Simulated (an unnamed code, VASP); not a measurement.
## AlNi in VASP and in the unnamed code

```
CELL_PARAMETERS angstrom
2.96743 0.00000 0.00000
0.00000 2.96743 0.00000
0.00000 0.00000 2.88100
ATOMIC_POSITIONS crystal
Al 0.00000 0.00000 0.00000
Ni 0.50000 0.50000 0.50000
```

Alike in both runs: task single point; functional PBE; k mesh 12 × 12 × 12; occupations fermi-dirac, width 0.15 eV; collinear spin.

|  | VASP | unnamed code |
| --- | --- | --- |
| version | VASP 6.6.1 | unnamed code |
| potentials or method | VASP PAW PBE potentials, release 64 (Al, Ni), cutoff 520 eV | plane waves, PAW |
| valence electrons in the cell | 13 | 21 |

|  | VASP | unnamed code | unnamed code less VASP |
| --- | --- | --- | --- |
| net moment per atom (μB) | 0.00 | 0.00 | 0.000 |

The functional is the same, so the differences come from potentials, cutoffs and numerics. VASP's potentials hold 13 valence electrons a cell and the unnamed code's 21, so a difference there can come from the potentials and not from the codes. The unnamed code's warnings: seeded moment not kept.
